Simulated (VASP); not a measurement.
# BAs (F-43m) in VASP: notebook

The runs below take BAs through vibrations by perturbation theory, with PBE.

Everything below comes from runs of VASP 6.6.1. Logs are shortened: lines on timing, memory, paths and dates and some standing lists are left out, and cuts for length are marked.

**1. The cell of the first run**

It takes space group F-43m (No. 216, cubic). The conventional cell has a = 4.809 Å, b = 4.809 Å, c = 4.809 Å, α = 90.00°, β = 90.00°, γ = 90.00°. Within 2.8 Å of B (site symmetry -43m) lie 4 As at 2.08 Å. As (site symmetry -43m) has 4 B at 2.08 Å within 2.8 Å.

**2. Vibrations by perturbation theory, PBE**

INCAR

```
SYSTEM = BAs
  ALGO = Normal
  EDIFF = 1E-8
  ENCUT = 500
  GGA = PE
  GGA_COMPAT = .FALSE.
  IBRION = 8
  ISIF = 2
  ISMEAR = 0
  LASPH = .TRUE.
  LCHARG = .FALSE.
  LREAL = .FALSE.
  LWAVE = .FALSE.
  NELM = 120
  NSW = 1
  PREC = Accurate
  SIGMA = 0.01
```

KPOINTS

```
k-points
0
G
  12 12 12
  0 0 0
```

POSCAR

```
BAs
1.0
    0.0000000000      2.4046254016      2.4046254016
    2.4046254016      0.0000000000      2.4046254016
    2.4046254016      2.4046254016      0.0000000000
B As
1 1
Direct
    0.0000000000      0.0000000000      0.0000000000
    0.2500000000      0.2500000000      0.2500000000
```

Potentials or basis: VASP PAW PBE potentials, release 64 (B, As).

Command:

```
cat potpaw_PBE.64/B/POTCAR potpaw_PBE.64/As/POTCAR > POTCAR
mpirun -np 1 vasp_std > vasp.out
```

OUTCAR:

```text
SYSTEM = BAs
   EDIFF = 1E-8
   ENCUT = 500
   GGA = PE
   IBRION = 8
   ISIF = 2
   ISMEAR = 0
   LASPH = .TRUE.
   LREAL = .FALSE.
   NELM = 120
   NSW = 1
   PREC = Accurate

 ion  position               nearest neighbor table
   1  0.000  0.000  0.000-   2 2.08   2 2.08   2 2.08   2 2.08
   2  0.250  0.250  0.250-   1 2.08   1 2.08   1 2.08   1 2.08

  LATTYP: Found a face centered cubic cell.
 ALAT       =     4.8092508032

  Lattice vectors:

 A1 = (   0.0000000000,   2.4046254016,   2.4046254016)
 A2 = (   2.4046254016,   0.0000000000,   2.4046254016)
 A3 = (   2.4046254016,   2.4046254016,   0.0000000000)

Analysis of symmetry for initial positions (statically):
=====================================================================
 Subroutine PRICEL returns:
 Original cell was already a primitive cell.

 Routine SETGRP: Setting up the symmetry group for a
 face centered cubic supercell.

 Subroutine GETGRP returns: Found 24 space group operations
 (whereof 24 operations were pure point group operations)
 out of a pool of 48 trial point group operations.

The static configuration has the point symmetry T_d .

Analysis of symmetry for dynamics (positions and initial velocities):
=====================================================================
 Subroutine PRICEL returns:
 Original cell was already a primitive cell.

 Routine SETGRP: Setting up the symmetry group for a
 face centered cubic supercell.

 Subroutine GETGRP returns: Found 24 space group operations
 (whereof 24 operations were pure point group operations)
 out of a pool of 48 trial point group operations.

The dynamic configuration has the point symmetry T_d .

 Subroutine INISYM returns: Found 24 space group operations
 (whereof 24 operations are pure point group operations),
 and found     1 'primitive' translations

----------------------------------------------------------------------------------------

                                     Primitive cell

  volume of cell :      27.8082

  direct lattice vectors                    reciprocal lattice vectors
     0.000000000  2.404625402  2.404625402    -0.207932595  0.207932595  0.207932595
     2.404625402  0.000000000  2.404625402     0.207932595 -0.207932595  0.207932595
     2.404625402  2.404625402  0.000000000     0.207932595  0.207932595 -0.207932595

  length of vectors
     3.400653855  3.400653855  3.400653855     0.360149819  0.360149819  0.360149819

  position of ions in fractional coordinates (direct lattice)
     0.000000000  0.000000000  0.000000000
     0.250000000  0.250000000  0.250000000

  ion indices of the primitive-cell ions
   primitive index   ion index
                 1           1
                 2           2

----------------------------------------------------------------------------------------

 KPOINTS: k-points

Automatic generation of k-mesh.
 Grid dimensions read from file:
 generate k-points for:   12   12   12

 Generating k-lattice:

  Cartesian coordinates                     Fractional coordinates (reciprocal lattice)
    -0.017327716  0.017327716  0.017327716     0.083333333  0.000000000  0.000000000
     0.017327716 -0.017327716  0.017327716     0.000000000  0.083333333  0.000000000
     0.017327716  0.017327716 -0.017327716     0.000000000  0.000000000  0.083333333

  Length of vectors
     0.030012485  0.030012485  0.030012485

  Shift w.r.t. Gamma in fractional coordinates (k-lattice)
     0.000000000  0.000000000  0.000000000

[... 78 lines left out ...]
   IVDW    =     0    specifies the selected vdW correction
   LEPSILON=     F    determine dielectric tensor
   LRPA    =     F    only Hartree local field effects (RPA)
 non-spin polarized calculation
 Gauss-broadening in eV      SIGMA  =   0.01
  energy-cutoff  :      500.00
  volume of cell :       27.81
 maximum number of plane-waves:       725
 NGX is ok and might be reduce to    28

--------------------------------------- Ionic step        1  -------------------------------------------

 number of electron       8.0000000 magnetization

 Free energy of the ion-electron system (eV)
  ---------------------------------------------------
  ext. energy  EPLUGINS =         0.00000000
  ---------------------------------------------------
  free energy    TOTEN  =       -11.41349368 eV

  energy without entropy =      -11.41349368  energy(sigma->0) =      -11.41349368

 E-fermi :   6.0152     XC(G=0): -10.4971

 val. band max:        5.9051357687   @ k =   0.0000   0.0000   0.0000
 cond. band min:       7.1096176439   @ k =   0.4167   0.4167   0.0000
 fundamental gap:      1.2044818752
 Fermi energy:         6.0151990327

 k-point     1 :       0.0000    0.0000    0.0000
  band No.  band energies     occupation
      1      -9.3134      2.00000
      2       5.9051      2.00000
      3       5.9051      2.00000
      4       5.9051      2.00000
      5       9.1566      0.00000
      6       9.1566      0.00000
      7       9.1566      0.00000
      8      10.3366      0.00000
[... 243 lines left out ...]
 k-point    24 :      -0.4167    0.1667    0.0000
  band No.  band energies     occupation
      1      -6.2231      2.00000
      2      -2.3601      2.00000
      3       2.0153      2.00000
      4       3.6099      2.00000
      5       9.0992      0.00000
      6      11.3612      0.00000
      7      11.8937      0.00000
      8      15.0114      0.00000

 [... further k-points ...]

------------------------ aborting loop because EDIFF is reached ----------------------------------------

  FORCE on cell =-STRESS in cart. coord.  units (eV):
  Direction    XX          YY          ZZ          XY          YZ          ZX
  --------------------------------------------------------------------------------------
  -------------------------------------------------------------------------------------
  Total        0.1053653      0.1053653      0.1053653      0.0000000      0.0000000      0.0000000
  in kB        6.0706582      6.0706582      6.0706582      0.0000000      0.0000000      0.0000000
  external PRESSURE =       6.0706582 kB  Pullay stress =       0.0000000 kB

 VOLUME and BASIS-vectors are now :
 -----------------------------------------------------------------------------
  energy-cutoff  :      500.00
  volume of cell :       27.81
      direct lattice vectors                 reciprocal lattice vectors
     0.000000000  2.404625402  2.404625402    -0.207932595  0.207932595  0.207932595
     2.404625402  0.000000000  2.404625402     0.207932595 -0.207932595  0.207932595
     2.404625402  2.404625402  0.000000000     0.207932595  0.207932595 -0.207932595

 POSITION                                       TOTAL-FORCE (eV/Angst)
 -----------------------------------------------------------------------------------
      0.00000      0.00000      0.00000        -0.000000     -0.000000     -0.000000
      1.20231      1.20231      1.20231         0.000000      0.000000      0.000000
 -----------------------------------------------------------------------------------
    total drift:                               -0.000000     -0.000000     -0.000000

  FREE ENERGIE OF THE ION-ELECTRON SYSTEM (eV)
  ---------------------------------------------------
  free  energy   TOTEN  =       -11.4134936752 eV

  energy  without entropy=      -11.4134936752  energy(sigma->0) =      -11.41349368

[... ionic steps 2 to 3 ...]

--------------------------------------- Ionic step        4  -------------------------------------------

------------------------ aborting loop because EDIFF is reached ----------------------------------------

[... ionic steps 5 to 6 ...]

--------------------------------------- Ionic step        7  -------------------------------------------

 Free energy of the ion-electron system (eV)
  ---------------------------------------------------
  ---------------------------------------------------
  free energy    TOTEN  =        -0.03674621 eV

  energy without entropy =       -0.03674621

------------------------ aborting loop because EDIFF is reached ----------------------------------------

 INTERNAL STRAIN TENSOR  FOR ION    2  DIRECTION 1   (eV/Angst):
 -----------------------------------------------------------------------------
     0.00432  0.00000  0.00000
     0.00000 -0.00030 -6.39405
     0.00000 -6.39405 -0.00030

 INTERNAL STRAIN TENSOR FOR ION    2 for displacements in x,y,z  (eV/Angst):
          X           Y           Z          XY          YZ          ZX
  --------------------------------------------------------------------------------
  x     0.00000    -0.00000    -0.00000     0.00000    -6.39405     0.00000
  y     0.00000    -0.00000     0.00000     0.00000     0.00000    -6.39405
  z    -0.00000    -0.00000     0.00000    -6.39405     0.00000     0.00000

 SECOND DERIVATIVES (NOT SYMMETRIZED)
 ------------------------------------
               1X          1Y          1Z          2X          2Y          2Z
  1X   -16.157633    0.000000    0.000000   16.157633    0.000000    0.000000
  1Y     0.000000  -16.157633    0.000000    0.000000   16.157633    0.000000
  1Z     0.000000    0.000000  -16.157633    0.000000    0.000000   16.157633
  2X    16.160473    0.000000    0.000000  -16.160473    0.000000    0.000000
  2Y     0.000000   16.160473    0.000000    0.000000  -16.160473    0.000000
  2Z     0.000000    0.000000   16.160473    0.000000    0.000000  -16.160473

 Eigenvectors and eigenvalues of the dynamical matrix
 ----------------------------------------------------

   1 f  =   20.444703 THz   128.457856 2PiTHz  681.961878 cm-1    84.552459 meV
             X         Y         Z           dx          dy          dz
      0.000000  0.000000  0.000000     0.000000   -0.934815   -0.000000
      1.202313  1.202313  1.202313     0.000000    0.355134    0.000000
[... 21 lines left out ...]
   6 f/i=    0.000597 THz     0.003749 2PiTHz    0.019900 cm-1     0.002467 meV
             X         Y         Z           dx          dy          dz
      0.000000  0.000000  0.000000    -0.268940   -0.164226   -0.163772
      1.202313  1.202313  1.202313    -0.707927   -0.432291   -0.431096

--------------------------------------------------------------------------------------------------------

 ELASTIC MODULI CONTR FROM IONIC RELAXATION (kBar)
 Direction    XX          YY          ZZ          XY          YZ          ZX
 --------------------------------------------------------------------------------
 XX          -0.0000      0.0000      0.0000     -0.0000      0.0000      0.0000
 YY           0.0000     -0.0000      0.0000     -0.0000     -0.0000     -0.0000
 ZZ           0.0000      0.0000     -0.0000      0.0000     -0.0000      0.0000
 XY          -0.0000     -0.0000      0.0000   -153.3855      0.0000      0.0000
 YZ           0.0000     -0.0000     -0.0000      0.0000   -153.3855      0.0000
 ZX           0.0000     -0.0000      0.0000      0.0000      0.0000   -153.3855
 --------------------------------------------------------------------------------
```

It took 4 min on 1 thread of Intel Xeon (Emerald Rapids), shared host; peak memory 0.3 GiB.

Results:

| Property | Result |
| --- | --- |
| Highest phonon frequency at Γ, LO-TO splitting left out | 682 cm⁻¹ |

Phonon frequencies in cm⁻¹ (negative: imaginary):
| q point | frequencies |
| --- | --- |
| (0.000, 0.000, 0.000) | 0 0 0 682 682 682 |

**3. Vibrations by perturbation theory, PBE**

INCAR

```
SYSTEM = BAs
ALGO = Normal ; EDIFF = 1E-8
ENCUT = 500 ; GGA = PE
GGA_COMPAT = .FALSE. ; IBRION = 8
ISIF = 2 ; ISMEAR = 0
LASPH = .TRUE. ; LCHARG = .TRUE.
LEPSILON = .TRUE. ; LREAL = .FALSE.
LWAVE = .FALSE. ; NELM = 120
NSW = 1 ; PREC = Accurate
SIGMA = 0.01
```

KPOINTS

```
k-points
0
G
  10 10 10
  0 0 0
```

POSCAR

```
BAs
1.0
    0.0000000000      2.4045499386      2.4045499386
    2.4045499386      0.0000000000      2.4045499386
    2.4045499386      2.4045499386      0.0000000000
B As
1 1
Direct
    0.0000000000      0.0000000000      0.0000000000
    0.2500000000      0.2500000000      0.2500000000
```

Potentials or basis: VASP PAW PBE potentials, release 64 (B, As).

Command:

```
cat potpaw_PBE.64/B/POTCAR potpaw_PBE.64/As/POTCAR > POTCAR
mpirun -np 1 vasp_std > vasp.out
```

OUTCAR:

```text
SYSTEM = BAs
   EDIFF = 1E-8
   ENCUT = 500
   GGA = PE
   IBRION = 8
   ISIF = 2
   ISMEAR = 0
   LASPH = .TRUE.
   LEPSILON = .TRUE.
   LREAL = .FALSE.
   NELM = 120
   NSW = 1
   PREC = Accurate

 ion  position               nearest neighbor table
   1  0.000  0.000  0.000-   2 2.08   2 2.08   2 2.08   2 2.08
   2  0.250  0.250  0.250-   1 2.08   1 2.08   1 2.08   1 2.08

  LATTYP: Found a face centered cubic cell.
 ALAT       =     4.8090998772

  Lattice vectors:

 A1 = (   0.0000000000,   2.4045499386,   2.4045499386)
 A2 = (   2.4045499386,   0.0000000000,   2.4045499386)
 A3 = (   2.4045499386,   2.4045499386,   0.0000000000)

Analysis of symmetry for initial positions (statically):
[... 567 lines left out ...]
  z    -0.00000    -0.00000    -0.00000    -6.38406     0.00000     0.00000

 SECOND DERIVATIVES (NOT SYMMETRIZED)
 ------------------------------------
               1X          1Y          1Z          2X          2Y          2Z
  1X   -16.165332    0.000000    0.000000   16.165332    0.000000    0.000000
  1Y     0.000000  -16.165332    0.000000    0.000000   16.165332    0.000000
  1Z     0.000000    0.000000  -16.165332    0.000000    0.000000   16.165332
  2X    16.168284    0.000000    0.000000  -16.168284    0.000000    0.000000
  2Y     0.000000   16.168284    0.000000    0.000000  -16.168284    0.000000
  2Z     0.000000    0.000000   16.168284    0.000000    0.000000  -16.168284

 Eigenvectors and eigenvalues of the dynamical matrix
 ----------------------------------------------------

   1 f  =   20.449582 THz   128.488512 2PiTHz  682.124626 cm-1    84.572637 meV
             X         Y         Z           dx          dy          dz
      0.000000  0.000000  0.000000     0.000000    0.000000   -0.934815
      1.202275  1.202275  1.202275     0.000000    0.000000    0.355135
[... 21 lines left out ...]
   6 f/i=    0.000620 THz     0.003895 2PiTHz    0.020678 cm-1     0.002564 meV
             X         Y         Z           dx          dy          dz
      0.000000  0.000000  0.000000     0.152044    0.292692    0.131663
      1.202275  1.202275  1.202275     0.400222    0.770446    0.346574

--------------------------------------------------------------------------------------------------------

 MACROSCOPIC STATIC DIELECTRIC TENSOR IONIC CONTRIBUTION
 ------------------------------------------------------
           0.089606    -0.000000     0.000000
          -0.000000     0.089606    -0.000000
           0.000000    -0.000000     0.089606
 ------------------------------------------------------

 ELASTIC MODULI CONTR FROM IONIC RELAXATION (kBar)
 Direction    XX          YY          ZZ          XY          YZ          ZX
 --------------------------------------------------------------------------------
 XX          -0.0000      0.0000     -0.0000      0.0000      0.0000     -0.0000
 YY           0.0000     -0.0000      0.0000      0.0000      0.0000      0.0000
 ZZ          -0.0000      0.0000     -0.0000      0.0000      0.0000     -0.0000
 XY           0.0000      0.0000      0.0000   -152.9993      0.0000      0.0000
 YZ           0.0000      0.0000      0.0000      0.0000   -152.9993      0.0000
 ZX          -0.0000      0.0000     -0.0000      0.0000      0.0000   -152.9993
 --------------------------------------------------------------------------------

 PIEZOELECTRIC TENSOR IONIC CONTR  for field in x, y, z        (C/m^2)
          XX          YY          ZZ          XY          YZ          ZX
  --------------------------------------------------------------------------------
  x     0.00000     0.00000     0.00000    -0.00000    -0.11018     0.00000
  y    -0.00000     0.00000    -0.00000     0.00000     0.00000    -0.11018
  z     0.00000     0.00000     0.00000    -0.11018     0.00000     0.00000
```

Run time: 5 min. Hardware: 1 thread of Intel Xeon 8481C, shared host; peak memory 0.25 GiB.

What came out:

| Property | Result |
| --- | --- |
| Electronic dielectric tensor (diagonal) | 9.97 |
| Born charges (mean of the diagonal) | B -0.47; As +0.47 e |
| Highest phonon frequency at Γ, LO-TO splitting left out | 682 cm⁻¹ |

Phonon frequencies in cm⁻¹ (negative: imaginary):
| q point | frequencies |
| --- | --- |
| (0.000, 0.000, 0.000) | 0 0 0 682 682 682 |

Electronic dielectric tensor:
```
9.97 0.00 0.00
0.00 9.97 0.00
0.00 0.00 9.97
```

Born effective charge tensors (e):
atom 1, B
```
-0.47  0.00  0.00
 0.00 -0.47  0.00
 0.00  0.00 -0.47
```
atom 2, As
```
0.47 0.00 0.00
0.00 0.47 0.00
0.00 0.00 0.47
```

(Continued in part 2 of 2.)
